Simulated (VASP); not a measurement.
# AlAs in VASP: a series of runs, part 2 of 2

VASP 6.6.1. Earlier steps stand in the parts before.

## (4) Single point, PBEsol (equal xy, yz and zx shear strains of +1 %)

INCAR reads:

```
ALGO = Normal
EDIFF = 1E-6
ENCUT = 500
GGA = PS
GGA_COMPAT = False
ISIF = 2
ISMEAR = -1
LASPH = True
LCHARG = False
LREAL = False
LWAVE = False
NBANDS = 11
NELM = 120
PREC = Accurate
SIGMA = 0.05
```

KPOINTS reads:

```
k-points
0
Gamma
  11 11 11
```

POSCAR reads:

```
AlAs
1.0
    0.0283040000      2.8445520000      2.8445520000
    2.8445520000      0.0283040000      2.8445520000
    2.8445520000      2.8445520000      0.0283040000
Al As
1 1
Direct
    0.0000000000      0.0000000000      0.0000000000
    0.7500000000      0.7500000000      0.7500000000
```

Potentials or basis: VASP PAW PBE potentials, release 64 (Al, As).

On the command line:

```sh
$ cat potpaw_PBE.64/Al/POTCAR potpaw_PBE.64/As/POTCAR > POTCAR
$ mpirun -np 1 vasp_std > vasp.out
```

OUTCAR:

```text
EDIFF = 1E-6
   ENCUT = 500
   GGA = PS
   ISIF = 2
   ISMEAR = -1
   LASPH = True
   LREAL = False
   NELM = 120
   PREC = Accurate

 ion  position               nearest neighbor table
   1  0.000  0.000  0.000-   2 2.44   2 2.44   2 2.44   2 2.48
   2  0.750  0.750  0.750-   1 2.44   1 2.44   1 2.44   1 2.48

  LATTYP: Found a trigonal (rhomboedric) cell.
 ALAT       =     4.0229035879
 COS(alpha) =     0.5099250056

  Lattice vectors:

 A1 = (   0.0283040000,   2.8445520000,   2.8445520000)
 A2 = (   2.8445520000,   0.0283040000,   2.8445520000)
 A3 = (   2.8445520000,   2.8445520000,   0.0283040000)

Analysis of symmetry for initial positions (statically):
=====================================================================
 Subroutine PRICEL returns:
 Original cell was already a primitive cell.

 Routine SETGRP: Setting up the symmetry group for a
 trigonal (rhombohedral) supercell.

 Subroutine GETGRP returns: Found  6 space group operations
 (whereof  6 operations were pure point group operations)
 out of a pool of 12 trial point group operations.

The static configuration has the point symmetry C_3v.

Analysis of symmetry for dynamics (positions and initial velocities):
=====================================================================
 Subroutine PRICEL returns:
 Original cell was already a primitive cell.

 Routine SETGRP: Setting up the symmetry group for a
 trigonal (rhombohedral) supercell.

 Subroutine GETGRP returns: Found  6 space group operations
 (whereof  6 operations were pure point group operations)
 out of a pool of 12 trial point group operations.

The dynamic configuration has the point symmetry C_3v.

 Subroutine INISYM returns: Found  6 space group operations
 (whereof  6 operations are pure point group operations),
 and found     1 'primitive' translations

----------------------------------------------------------------------------------------

[... 118 lines left out ...]
   LHFCALC =     F    Hartree Fock is set to
   AEXX    =    0.0000 exact exchange contribution
   IVDW    =     0    specifies the selected vdW correction
   LEPSILON=     F    determine dielectric tensor
   LRPA    =     F    only Hartree local field effects (RPA)
 non-spin polarized calculation
  energy-cutoff  :      500.00
  volume of cell :       45.35
 maximum number of plane-waves:      1171
 NGX is ok and might be reduce to    30
   NGX = 15   NGY = 15   NGZ = 15

 number of electron       8.0000000 magnetization

 Free energy of the ion-electron system (eV)
  ---------------------------------------------------
  ext. energy  EPLUGINS =         0.00000000
  ---------------------------------------------------
  free energy    TOTEN  =       -10.06196976 eV

  energy without entropy =      -10.06196974  energy(sigma->0) =      -10.06196975

 E-fermi :   4.4936     XC(G=0):  -9.1963

 val. band max:        3.8211893248   @ k =   0.0000   0.0000   0.0000
 cond. band min:       5.1654108664   @ k =   0.4545   0.4545  -0.0000
 fundamental gap:      1.3442215416
 Fermi energy:         4.4936132350

 k-point     1 :       0.0000    0.0000    0.0000
  band No.  band energies     occupation
      1      -8.0865      2.00000
      2       3.7616      2.00000
      3       3.8212      2.00000
      4       3.8212      2.00000
      5       5.7727      0.00000
      6       7.9429      0.00000
      7       8.1337      0.00000
      8       8.1337      0.00000
      9      12.5168      0.00000
     10      12.7947      0.00000
     11      12.7947      0.00000
[... 309 lines left out ...]
 k-point    24 :      -0.1818    0.1818    0.0000
  band No.  band energies     occupation
      1      -7.2744      2.00000
      2       0.1894      2.00000
      3       1.8854      2.00000
      4       3.3635      2.00000
      5       7.4044      0.00000
      6       8.6002      0.00000
      7       8.8479      0.00000
      8       9.6515      0.00000
      9      10.9279      0.00000
     10      13.7707      0.00000
     11      15.4171      0.00000

 [... further k-points ...]

------------------------ aborting loop because EDIFF is reached ----------------------------------------

  FORCE on cell =-STRESS in cart. coord.  units (eV):
  Direction    XX          YY          ZZ          XY          YZ          ZX
  --------------------------------------------------------------------------------------
  -------------------------------------------------------------------------------------
  Total        0.2407299      0.2407299      0.2407299     -0.2148941     -0.2148941     -0.2148941
  in kB        8.5054952      8.5054952      8.5054952     -7.5926611     -7.5926611     -7.5926611
  external PRESSURE =       8.5054952 kB  Pullay stress =       0.0000000 kB

 VOLUME and BASIS-vectors are now :
 -----------------------------------------------------------------------------
  energy-cutoff  :      500.00
  volume of cell :       45.35
      direct lattice vectors                 reciprocal lattice vectors
     0.028304000  2.844552000  2.844552000    -0.178420099  0.176662266  0.176662266
     2.844552000  0.028304000  2.844552000     0.176662266 -0.178420099  0.176662266
     2.844552000  2.844552000  0.028304000     0.176662266  0.176662266 -0.178420099

 POSITION                                       TOTAL-FORCE (eV/Angst)
 -----------------------------------------------------------------------------------
      0.00000      0.00000      0.00000        -0.078640     -0.078640     -0.078640
      4.28806      4.28806      4.28806         0.078640      0.078640      0.078640
 -----------------------------------------------------------------------------------
    total drift:                                0.000004      0.000004      0.000004

  FREE ENERGIE OF THE ION-ELECTRON SYSTEM (eV)
  ---------------------------------------------------
  free  energy   TOTEN  =       -10.0619697611 eV

  energy  without entropy=      -10.0619697400  energy(sigma->0) =      -10.06196975
```

stdout:

```text
POSCAR found type information on POSCAR AlAs
 POSCAR found :  2 types and       2 ions
 scaLAPACK will be used
 -----------------------------------------------------------------------------
|                                                                             |
|                                                                             |
|     You enforced a specific xc type in the INCAR file but a different       |
|     I HOPE YOU KNOW WHAT YOU ARE DOING!                                     |
|                                                                             |
 -----------------------------------------------------------------------------

 LDA part: xc-table for (Slater+PW92), standard interpolation
 POSCAR, INCAR and KPOINTS ok, starting setup
 FFT: planning ... GRIDC
 FFT: planning ... GRID_SOFT
 FFT: planning ... GRID
 WAVECAR not read
 entering main loop
```

Run time: 1.9 min. Hardware: 1 thread of Intel Xeon 8259CL, shared host; peak memory 0.22 GiB.

Results:

```yaml
Free_energy: -10.0620 eV
Pressure: 0.9 GPa
Largest_force: 0.136 eV/Å
Band_gap_on_the_k_mesh: 1.34 eV (least direct gap 1.95 eV)
```

Forces on the atoms (eV/Å):
```
Al  -0.079 -0.079 -0.079
As   0.079  0.079  0.079
```

Stress tensor (GPa, compression positive):
```
 0.85 -0.76 -0.76
-0.76  0.85 -0.76
-0.76 -0.76  0.85
```

Caveat: the cell differs from its parent crystal (equal xy, yz and zx shear strains of +1 %); the PAW data sets were made with another functional, which shifts forces and pressure a little; an odd mesh through Γ misses points on the zone boundary, where band edges can lie.

## (5) Overview

| cell | gap on the mesh (eV) | pressure (GPa) | largest force (eV/Å) |
| --- | --- | --- | --- |
| a = 4.043, b = 4.043, c = 4.083 Å, angles 59.7, 59.7, 60.7°, 2 atoms | 1.31 | -1.9 | - |
| a = 3.983 Å, angles 60.7°, 2 atoms | 1.33 | 0.9 | 0.15 |
| a = 4.023 Å, angles 59.3°, 2 atoms | 1.34 | 0.9 | 0.14 |

Alike in all rows: task single point; level PBEsol; potentials or basis VASP PAW PBE potentials, release 64 (Al, As); no spin polarisation; k mesh 11 × 11 × 11; cutoff (eV) 500; smearing fermi-dirac 0.05 eV.

Caveats: the PAW data sets were made with another functional, which shifts forces and pressure a little; an odd mesh through Γ misses points on the zone boundary, where band edges can lie.

Absolute energies hang on the potentials; compare differences alone.
